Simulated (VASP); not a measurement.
# Si3B5 in VASP: further runs

Si3B5 is run at these levels: PBE; tasks: relaxation of cell and atoms.

All numbers are computed with VASP 6.6.1; they aren't measurements. Logs are shortened: lines on timing, memory, paths and dates and some standing lists are left out, and cuts for length are marked.

## Step 1: The cell of the first run

The typed cell holds 8 atoms: a = 3.103 Å, b = 3.215 Å, c = 9.029 Å, α = 90.69°, β = 91.31°, γ = 89.15°.

## Step 2: Relaxation of cell and atoms, PBE

The input, INCAR:

```
  ALGO = Normal
  EDIFF = 1E-7
  EDIFFG = -0.025
  ENCUT = 600
  GGA = PE
  IBRION = 2
  ISIF = 3
  ISMEAR = 0
  LASPH = T
  LCHARG = F
  LREAL = F
  LWAVE = F
  NELM = 60
  NSW = 80
  PREC = Accurate
  SIGMA = 0.2
```

The input, KPOINTS:

```
k-points
0
Gamma
  6 6 4
```

The input, POSCAR:

```
Si3B5
1.0
    3.1026673737      0.0234117922     -0.0356929219
    0.0234117922      3.2153418887     -0.0191405210
   -0.1019683671     -0.0546810844      9.0281418020
Si B
3 5
Direct
   -0.0089276700      0.0069883526      0.0005644097
    0.4964496252      0.0060940794      0.1970787609
   -0.0138989598      0.5229614444      0.8089561771
    0.5076456897      0.4741499129      0.6666466534
    0.4945953920      0.4885948682      0.3311022555
    1.0389850135      0.4925467025      0.3960454579
   -0.0022503025      0.9852306519      0.5047000852
    0.4874012118      0.0234339880      0.5949062002
```

Potentials or basis: VASP PAW PBE potentials, release 64 (Si, B).

Launch:

```
> cat potpaw_PBE.64/Si/POTCAR potpaw_PBE.64/B/POTCAR > POTCAR
> mpirun -np 1 vasp_std > vasp.out
```

OUTCAR:

```text
EDIFF = 1E-7
   EDIFFG = -0.025
   ENCUT = 600
   GGA = PE
   IBRION = 2
   ISIF = 3
   ISMEAR = 0
   LASPH = T
   LREAL = F
   NELM = 60
   NSW = 80
   PREC = Accurate

 ion  position               nearest neighbor table
   1  0.991  0.007  0.001-   3 2.31   2 2.34   2 2.37   3 2.41
   2  0.496  0.006  0.197-   5 1.96   5 2.07   1 2.34   1 2.37
   3  0.986  0.523  0.809-   4 1.95   4 2.09   1 2.31   1 2.41
   4  0.508  0.474  0.667-   8 1.58   8 1.89   3 1.95   3 2.09
   5  0.495  0.489  0.331-   6 1.54   6 1.78   2 1.96   2 2.07
   6  0.039  0.493  0.396-   5 1.54   5 1.78   7 1.86   7 1.92
   7  0.998  0.985  0.505-   8 1.71   8 1.80   6 1.86   6 1.92
   8  0.487  0.023  0.595-   4 1.58   7 1.71   7 1.80   4 1.89

  LATTYP: Found a triclinic cell.
 ALAT       =     4.4351444913
 B/A-ratio  =     0.7250009771
 C/A-ratio  =     2.4437920726
 COS(alpha) =     0.0015440128
 COS(beta)  =     0.3884003695
 COS(gamma) =     0.7145811133

  Lattice vectors:

 A1 = (  -3.0792555815,   3.1919300965,   0.0165524009)
 A2 = (   0.0234117922,   3.2153418887,  -0.0191405210)
 A3 = (  -6.1033663803,   0.0078575000,  -8.9567559582)

Analysis of symmetry for initial positions (statically):
=====================================================================
 Subroutine PRICEL returns:
 Original cell was already a primitive cell.

 Routine SETGRP: Setting up the symmetry group for a
 triclinic supercell.

 Subroutine GETGRP returns: Found  1 space group operations
 (whereof  1 operations were pure point group operations)
 out of a pool of  2 trial point group operations.

The static configuration has the point symmetry C_1 .

Analysis of symmetry for dynamics (positions and initial velocities):
=====================================================================
 Subroutine PRICEL returns:
 Original cell was already a primitive cell.

 Routine SETGRP: Setting up the symmetry group for a
 triclinic supercell.

 Subroutine GETGRP returns: Found  1 space group operations
 (whereof  1 operations were pure point group operations)
 out of a pool of  2 trial point group operations.

The dynamic configuration has the point symmetry C_1 .

 Subroutine INISYM returns: Found  1 space group operations
 (whereof  1 operations are pure point group operations),
 and found     1 'primitive' translations

----------------------------------------------------------------------------------------

                                     Primitive cell

  volume of cell :      90.0462

  direct lattice vectors                    reciprocal lattice vectors
     3.102667374  0.023411792 -0.035692922     0.322362593 -0.002325621  0.003626839
     0.023411792  3.215341889 -0.019140521    -0.002325621  0.311036909  0.001857602
    -0.101968367 -0.054681084  9.028141802     0.001269536  0.000650234  0.110783042

  length of vectors
     3.102960994  3.215484090  9.028883207     0.322391383  0.311051150  0.110792224

  position of ions in fractional coordinates (direct lattice)
     0.991072330  0.006988353  0.000564410
     0.496449625  0.006094079  0.197078761
     0.986101040  0.522961444  0.808956177
     0.507645690  0.474149913  0.666646653
     0.494595392  0.488594868  0.331102255
     0.038985014  0.492546703  0.396045458
     0.997749697  0.985230652  0.504700085
     0.487401212  0.023433988  0.594906200

  ion indices of the primitive-cell ions
   primitive index   ion index
                 1           1
                 2           2
                 3           3
                 4           4
                 5           5
                 6           6
                 7           7
                 8           8

----------------------------------------------------------------------------------------

 KPOINTS: k-points

Automatic generation of k-mesh.
 Grid dimensions read from file:
 generate k-points for:    6    6    4

 Generating k-lattice:

  Cartesian coordinates                     Fractional coordinates (reciprocal lattice)
     0.053727099 -0.000387603  0.000604473     0.166666667  0.000000000  0.000000000
    -0.000387603  0.051839485  0.000309600    -0.000000000  0.166666667  0.000000000
     0.000317384  0.000162558  0.027695760    -0.000000000  0.000000000  0.250000000

  Length of vectors
     0.053731897  0.051841858  0.027698056

  Shift w.r.t. Gamma in fractional coordinates (k-lattice)
     0.000000000  0.000000000  0.000000000

 Subroutine IBZKPT returns following result:
 ===========================================

 Found     76 irreducible k-points:

 Following reciprocal coordinates:
            Coordinates               Weight
  0.000000  0.000000  0.000000      1.000000
  0.166667 -0.000000  0.000000      2.000000
  0.333333 -0.000000  0.000000      2.000000
  0.500000 -0.000000  0.000000      1.000000
 -0.000000  0.166667  0.000000      2.000000
  0.166667  0.166667  0.000000      2.000000
[... 16 lines left out ...]
  0.333333 -0.000000  0.250000      2.000000
  0.500000 -0.000000  0.250000      2.000000
 [... further k-points ...]
   k-points           NKPTS =     76   k-points in BZ     NKDIM =     76   number of bands    NBANDS=     18
   number of dos      NEDOS =    301   number of ions     NIONS =      8
   total plane-waves  NPLWV =  56448
   dimension x,y,z NGX =    28 NGY =   28 NGZ =   72
   dimension x,y,z NGXF=    56 NGYF=   56 NGZF=  144
   ions per type =               3   5
   NGX,Y,Z   is equivalent  to a cutoff of  15.00, 14.48, 13.26 a.u.
   NGXF,Y,Z  is equivalent  to a cutoff of  30.00, 28.95, 26.51 a.u.
 SYSTEM =  unknown system
   PREC   = accura    normal or accurate (medium, high low for compatibility)
   ISTART =      0    job   : 0-new  1-cont  2-samecut
   ICHARG =      2    charge: 1-file 2-atom 10-const
   ISPIN  =      1    spin polarized calculation?
   LNONCOLLINEAR =      F non collinear calculations
   LSORBIT =      F    spin-orbit coupling
   LASPH  =      T    aspherical Exc in radial PAW
   ENCUT  =  600.0 eV  44.10 Ry    6.64 a.u.   6.20  6.42 18.03*2*pi/ulx,y,z
   NELM   =     60;   NELMIN=  2; NELMDL= -5     # of ELM steps
   EDIFF  = 0.1E-06   stopping-criterion for ELM
   LREAL  =      F    real-space projection
   EDIFFG = -.3E-01   stopping-criterion for IOM
   NSW    =     80    number of steps for IOM
   IBRION =      2    ionic relax: 0-MD 1-quasi-New 2-CG
   NFREE  =      1    steps in history (QN), initial steepest desc. (CG)
   ISIF   =      3    stress and relaxation
   ISYM   =      2    0-nonsym 1-usesym 2-fastsym
   POTIM  = 0.5000    time-step for ionic-motion
   TEBEG  =    0.0;   TEEND  =   0.0 temperature during run
   PSTRESS=    0.0 pullay stress
   NELECT =      27.0000    total number of electrons
   NUPDOWN=      -1.0000    fix difference up-down
   EMIN   =  10.00;   EMAX   =-10.00  energy-range for DOS
   EFERMI =   0.00;   METHOD = LEGACY
   ISMEAR =     0;   SIGMA  =   0.20  broadening in eV -4-tet -1-fermi 0-gaus
   EFERMI_NEDOS =   21; number of points for ismear=-14 and -15
   IALGO  =     38    algorithm
   IMIX   =      4    mixing-type and parameters
     AMIX     =   0.40;   BMIX     =  1.00
     AMIX_MAG =   1.60;   BMIX_MAG =  1.00
  volume/ion in A,a.u.               =      11.26        75.96
  Fermi-wavevector in a.u.,A,eV,Ry     =   1.095740  2.070649 16.335795  1.200647
  Thomas-Fermi vector in A             =   2.232070
   LORBIT       =      0    0 simple, 1 ext, 2 COOP (PROOUT), +10 PAW based schemes
   GGA     = PE    functional components
   LHFCALC =     F    Hartree Fock is set to
   AEXX    =    0.0000 exact exchange contribution
   IVDW    =     0    specifies the selected vdW correction
   LEPSILON=     F    determine dielectric tensor
   LRPA    =     F    only Hartree local field effects (RPA)
 conjugate gradient relaxation of ions
 non-spin polarized calculation
 Gauss-broadening in eV      SIGMA  =   0.20
  energy-cutoff  :      600.00
  volume of cell :       90.05
 maximum number of plane-waves:      3031
 NGX is ok and might be reduce to    28

--------------------------------------- Ionic step        1  -------------------------------------------

 number of electron      27.0000000 magnetization

 Free energy of the ion-electron system (eV)
  ---------------------------------------------------
  ext. energy  EPLUGINS =         0.00000000
  ---------------------------------------------------
  free energy    TOTEN  =       -44.69350083 eV

  energy without entropy =      -44.64708932  energy(sigma->0) =      -44.67029508

------------------------ aborting loop because EDIFF is reached ----------------------------------------

  FORCE on cell =-STRESS in cart. coord.  units (eV):
  Direction    XX          YY          ZZ          XY          YZ          ZX
  --------------------------------------------------------------------------------------
  -------------------------------------------------------------------------------------
  Total        6.2803701      0.3654262      1.8439094      0.7500412      4.0328950      0.2944420
  in kB      111.7456398      6.5019704     32.8083916     13.3453647     71.7566686      5.2389596
  external PRESSURE =      50.3520006 kB  Pullay stress =       0.0000000 kB
[... 107 lines left out ...]
  FREE ENERGIE OF THE ION-ELECTRON SYSTEM (eV)
  ---------------------------------------------------
  free  energy   TOTEN  =       -45.2187539372 eV

  energy  without entropy=      -45.1752094651  energy(sigma->0) =      -45.19698170

[... ionic steps 4 to 55 ...]

--------------------------------------- Ionic step       56  -------------------------------------------

 number of electron      27.0000000 magnetization

------------------------ aborting loop because EDIFF is reached ----------------------------------------
[... 79 lines left out ...]
--------------------------------------- Ionic step       58  -------------------------------------------

 number of electron      27.0000000 magnetization

 Free energy of the ion-electron system (eV)
  ---------------------------------------------------
  ext. energy  EPLUGINS =         0.00000000
  ---------------------------------------------------
  free energy    TOTEN  =       -47.46480685 eV

  energy without entropy =      -47.42342780  energy(sigma->0) =      -47.44411732

 E-fermi :   7.2913     XC(G=0): -10.8593

 val. band max:        7.2693877125   @ k =  -0.0000   0.5000  -0.0000
 cond. band min:       7.2958200137   @ k =   0.5000  -0.0000   0.0000
 fundamental gap:      0.0264323012
 Fermi energy:         7.2913214981

 k-point     1 :       0.0000    0.0000    0.0000
  band No.  band energies     occupation
      1      -8.2352      2.00000
      2      -4.8899      2.00000
      3      -4.4721      2.00000
      4       0.1571      2.00000
      5       0.2183      2.00000
      6       1.8960      2.00000
[... 481 lines left out ...]
      5      -1.2208      2.00000
      6       0.3302      2.00000
[... 10 lines left out ...]
     17      10.6109      0.00000
     18      11.1038      0.00000

 [... further k-points ...]

------------------------ aborting loop because EDIFF is reached ----------------------------------------

  FORCE on cell =-STRESS in cart. coord.  units (eV):
  Direction    XX          YY          ZZ          XY          YZ          ZX
  --------------------------------------------------------------------------------------
  -------------------------------------------------------------------------------------
  Total        0.0098164      0.0139722     -0.0000491      0.0222513      0.0185063     -0.0347422
  in kB        0.1806785      0.2571687     -0.0009045      0.4095536      0.3406227     -0.6394585
  external PRESSURE =       0.1456476 kB  Pullay stress =       0.0000000 kB
[... 23 lines left out ...]
  FREE ENERGIE OF THE ION-ELECTRON SYSTEM (eV)
  ---------------------------------------------------
  free  energy   TOTEN  =       -47.4648068460 eV

  energy  without entropy=      -47.4234278032  energy(sigma->0) =      -47.44411732

 reached required accuracy - stopping structural energy minimisation
```

It took 40 min on 1 thread of Intel Xeon 6975P-C (Granite Rapids), shared host; peak memory 0.3 GiB.

What came out:

```yaml
Free_energy: -47.4648 eV
Relaxed_volume: 10.88 Å³/atom
Relaxed_cell: a = 3.334 Å, b = 3.326 Å, c = 8.208 Å, α = 80.78°, β = 99.29°, γ = 80.81°
Space_group_after_relaxing_to_0.1_Å: C2 (No. 5)
Energy_gained_by_relaxing: 346.4 meV/atom
Ionic_steps: 58
Pressure_after_relaxing: 0.0 GPa
Largest_force_after_relaxing: 0.023 eV/Å
Band_gap_on_the_k_mesh: zero (an odd number of electrons rules out a gap without spin polarisation)
```

Forces on the atoms (eV/Å):
```
Si   0.010  0.006 -0.020
Si  -0.007  0.000  0.003
Si   0.013  0.013 -0.004
B    0.000 -0.009  0.002
B    0.001 -0.002 -0.010
B   -0.007  0.006  0.015
B   -0.004 -0.013  0.004
B   -0.006 -0.002  0.011
```

The path:
```
step  energy change (eV)  largest force (eV/Å)  pressure (GPa)  volume (Å³)
   1              0.0000                3.3701            5.04        90.05
   3             -0.5253                0.6352           -0.76        92.32
   5             -0.5702                0.4715           -0.46        92.00
   7             -0.5937                0.3457            0.77        91.17
   9             -0.6150                0.3348           -0.02        91.62
  11             -0.6624                0.4961           -1.03        92.09
  13             -0.6905                0.7020           -2.11        92.51
  15             -0.7181                0.7804           -2.32        92.41
  17             -0.7345                1.3980           -3.29        91.71
  19             -0.8044                1.1946           -2.61        91.62
  21             -0.8939                2.2030            0.55        87.18
  23             -1.0575                1.8008           -0.29        88.15
  25             -0.6765                5.5619           12.65        82.06
  27             -1.3327                1.7635            3.99        85.04
  29             -1.5426                1.3133            1.52        86.17
  31             -1.7897                0.6737           -2.86        88.48
  33             -1.9137                0.6859            2.30        85.87
  35             -2.3138                1.3704            1.51        86.26
  37             -2.4259                1.9882            1.59        86.29
  39             -2.4741                2.2332            1.56        86.48
  41             -2.5580                1.6649            0.72        86.91
  43             -2.6823                1.6295           -1.25        87.77
  45             -2.7325                0.6724           -0.68        87.34
  47             -2.7582                0.2018            0.38        86.77
  49             -2.7642                0.1553           -0.11        87.08
  51             -2.7670                0.0916           -0.09        87.10
  53             -2.7691                0.0588            0.18        86.93
  55             -2.7703                0.0680           -0.12        87.12
  57             -2.7711                0.0484            0.00        87.06
  58             -2.7713                0.0229            0.01        87.05
```

Final structure:
```yaml
crystal:
  lattice:
    - [3.31328, 0.28255, -0.23670]
    - [0.26911, 3.30732, 0.23226]
    - [-0.82201, 0.81881, 8.12597]
  atoms:
    - { symbol: Si, position: [0.99244, 0.98765, 0.00078] }
    - { symbol: Si, position: [0.60075, 0.90009, 0.21138] }
    - { symbol: Si, position: [0.90000, 0.59528, 0.78926] }
    - { symbol: B, position: [0.33234, 0.59501, 0.64383] }
    - { symbol: B, position: [0.59204, 0.33393, 0.35602] }
    - { symbol: B, position: [0.11622, 0.48852, 0.43004] }
    - { symbol: B, position: [0.97954, 0.98135, 0.49958] }
    - { symbol: B, position: [0.48668, 0.11816, 0.56910] }
```

Caveat: an odd number of electrons without spin polarisation forces a metal; a magnetic or distorted state may lie lower.

## Step 3: Relaxation of cell and atoms, PBE

This run uses another cell than the first one, of 10.88 Å³/atom.

The input, INCAR:

```
SYSTEM = Si3B5
  ALGO = Normal
  EDIFF = 1E-7
  EDIFFG = -0.01
  ENCUT = 600
  GGA = PE
  IBRION = 2
  ISIF = 3
  ISMEAR = 0
  LASPH = .True.
  LCHARG = .False.
  LREAL = .False.
  LWAVE = .False.
  NELM = 60
  NSW = 100
  PREC = Accurate
  SIGMA = 0.1
```

The input, KPOINTS:

```
k-points
0
Gamma
  10 10 4
  0 0 0
```

The input, POSCAR:

```
Si3B5
1.0
    2.1579440842     -2.5474614346      0.0000000000
    2.1579440842      2.5474614346      0.0000000000
   -2.0885008413      0.0000000000      7.9194566027
Si B
3 5
Direct
    0.0074029161      0.9925970839      0.5000000000
    0.0989801998      0.6033913725      0.7113759670
    0.3966086275      0.9010198002      0.2886240330
    0.4106191590      0.3333425019      0.1441109427
    0.6666574981      0.5893808410      0.8558890573
    0.5138997774      0.1142273043      0.9300725285
    0.0209196732      0.9790803268      0.0000000000
    0.8857726957      0.4861002226      0.0699274715
```

Potentials or basis: VASP PAW PBE potentials, release 64 (Si, B).

Launch:

```
> cat potpaw_PBE.64/Si/POTCAR potpaw_PBE.64/B/POTCAR > POTCAR
> mpirun -np 1 vasp_std > vasp.out
```

It took 14 min on 1 thread of Intel Xeon 6975P-C (Granite Rapids), shared host; peak memory 0.35 GiB.

It converged, with:

```yaml
Free_energy: -47.4673 eV
Relaxed_volume: 10.87 Å³/atom
Relaxed_cell: a = 3.375 Å, b = 3.375 Å, c = 8.093 Å, α = 100.47°, β = 100.47°, γ = 100.30°
Space_group_after_relaxing_to_0.1_Å: C2 (No. 5)
Energy_gained_by_relaxing: 2.2 meV/atom
Ionic_steps: 17
Pressure_after_relaxing: 0.0 GPa
Largest_force_after_relaxing: 0.007 eV/Å
Band_gap_on_the_k_mesh: zero (an odd number of electrons rules out a gap without spin polarisation)
```

Forces on the atoms (eV/Å):
```
Si   0.000  0.007  0.000
Si   0.001  0.004  0.000
Si  -0.001  0.004  0.000
B   -0.006 -0.004 -0.002
B    0.006 -0.004  0.002
B    0.000 -0.004 -0.004
B    0.000  0.002  0.000
B    0.000 -0.004  0.004
```

Step by step:
```
step  energy change (eV)  largest force (eV/Å)  pressure (GPa)  volume (Å³)
   1              0.0000                0.0450            0.01        87.07
   2             -0.0032                0.0469            0.02        87.08
   3             -0.0069                0.0982            0.04        87.09
   4             -0.0095                0.0670            0.00        87.13
   5             -0.0107                0.1918           -0.05        87.19
   6             -0.0122                0.1557           -0.12        87.19
   7             -0.0137                0.1020           -0.27        87.22
   8             -0.0149                0.0727           -0.08        87.08
   9             -0.0159                0.0679            0.30        86.82
  10             -0.0170                0.0429            0.13        86.91
  11             -0.0175                0.0465           -0.13        87.05
  12             -0.0175                0.0422           -0.10        87.03
  13             -0.0177                0.0231           -0.01        86.98
  14             -0.0177                0.0251            0.00        86.98
  15             -0.0178                0.0124            0.01        86.96
  16             -0.0179                0.0131            0.02        86.95
  17             -0.0179                0.0069            0.00        86.96
```

Final structure:
```
Si B
1.0
     2.16223   -2.59095   -0.02810
     2.16223    2.59095   -0.02810
    -2.19428    0.00000    7.78981
Si B
3 5
Direct
  0.00389 0.99611 0.50000
  0.09200 0.61394 0.71086
  0.38606 0.90800 0.28914
  0.42235 0.33539 0.14523
  0.66461 0.57765 0.85477
  0.51573 0.10584 0.92726
  0.02206 0.97794 0.00000
  0.89416 0.48427 0.07274
```

Levels at points of the mesh, in eV from the Fermi level:
```
           k point  band 10  band 11  band 12  band 13  band 14  band 15  band 16  band 17
(0.00, 0.00, 0.00)    -2.58    -2.35    -0.40     0.02     1.04     1.53     2.70     3.24
(0.50, 0.00, 0.00)    -3.90    -2.55    -1.76    -0.23     1.30     1.56     2.27     2.88
(0.50, 0.50, 0.00)    -5.03    -3.64    -3.04    -2.37    -1.03    -0.25     1.10     1.47
(0.00, 0.00, 0.50)    -2.28    -1.95    -1.38    -0.11     0.19     1.69     2.56     3.44
(0.50, 0.00, 0.50)    -3.61    -2.80    -1.88    -0.23     0.23     2.40     3.11     3.48
(0.50, 0.50, 0.50)    -4.76    -4.64    -4.47    -2.36    -2.12     0.69     2.26     2.98
```

Caveat: an odd number of electrons without spin polarisation forces a metal; a magnetic or distorted state may lie lower.

The gap in the log of VASP goes by the Fermi energy; the results here count the filled bands.